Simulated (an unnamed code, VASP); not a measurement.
**Two plane-wave programs on Na**

INCAR

```
SYSTEM = Na
  PREC = Accurate
  ENCUT = 600
  EDIFF = 1E-6
  ISMEAR = 0
  SIGMA = 0.1
  LREAL = .False.
  LASPH = .True.
  NELM = 100
  ALGO = Fast
  ISIF = 3
  LWAVE = .False.
  LCHARG = .False.
  GGA = PS
  IBRION = 2
  NSW = 100
  EDIFFG = -0.005
```

File KPOINTS:

```
regular mesh
0
Gamma
  15 15 8
  0 0 0
```

Contents of POSCAR:

```
Na
1.0
    3.7670000000      0.0000000000      0.0000000000
   -1.8835000000      3.2623176961      0.0000000000
    0.0000000000      0.0000000000      6.1540000000
Na
2
Direct
    0.3333333333      0.6666666667      0.2500000000
    0.6666666667      0.3333333333      0.7500000000
```

Input for the unnamed code:

```yaml
crystal:
  lattice:
    - [3.767, 0.0, 0.0]
    - [-1.8835, 3.2623176961, 0.0]
    - [0.0, 0.0, 6.154]
  atoms:
    - { symbol: Na, position: [0.3333333333, 0.6666666667, 0.25] }
    - { symbol: Na, position: [0.6666666667, 0.3333333333, 0.75] }
basis:
  ecutwfc: 420
kpoints:
  mp_grid: { grid: [15, 15, 8] }
hamiltonian:
  xc: pbesol
scf:
  occupations: { method: gaussian, width: 0.1 }
output:
  forces: true
  stress: true
  eigenvalues: true
  write_density: true
  write_potential: true
  elf: true
  volumetric_format: npy
relax:
  adjacent_minimum: "off"
  f_tol: 0.005
  max_steps: 80
  cell: { stress_tol: 0.05 }
```

Alike in both runs: task relaxation of cell and atoms; functional PBEsol; k mesh 15 × 15 × 8; occupations gaussian, width 0.1 eV; no spin polarisation.

```csv
,VASP,unnamed code
version,VASP 6.6.1,unnamed code
potentials or method,"VASP PAW PBE potentials, release 64 (Na_pv)","scalar-relativistic, plane waves, PAW"
plane-wave cutoff (eV),600,420
valence electrons in the cell,14,18
```

|  | VASP | unnamed code | unnamed code less VASP |
| --- | --- | --- | --- |
| gap on the k mesh at the Fermi level, each at its own relaxed structure (eV) | none | none | - |
| relaxed volume (Å³/atom) | 36.29 | 36.32 | +0.024 |
| relaxed length of the cell vector where the two differ most in proportion (Å) | 3.718 | 3.720 | +0.0020 |

VASP's potentials were made for PBE, not for PBEsol. A gap of «none» marks a metal or a gap that the smearing closes. VASP's potentials hold 14 valence electrons a cell and the unnamed code's 18, so a difference there can come from the potentials and not from the codes.

Cost of the runs:

|  | unnamed code | VASP |
| --- | --- | --- |
| wall time | 48 s | not given |
| run on | 1 thread | 1 core |
| processor | Arm Neoverse N1 | virtual AMD Turin |
| launch command | `dft run input.yaml --threads 1 --pin off --max-ram 2560MiB --backend cpu --events-out ev --progress --plain --runs-dir out` | `mpirun -np 1 vasp_std > vasp.out` |

Each run was timed once on a shared host, so it is rough. The unnamed code's time covers its whole relaxation, of 4 steps. The unnamed code was a development build.
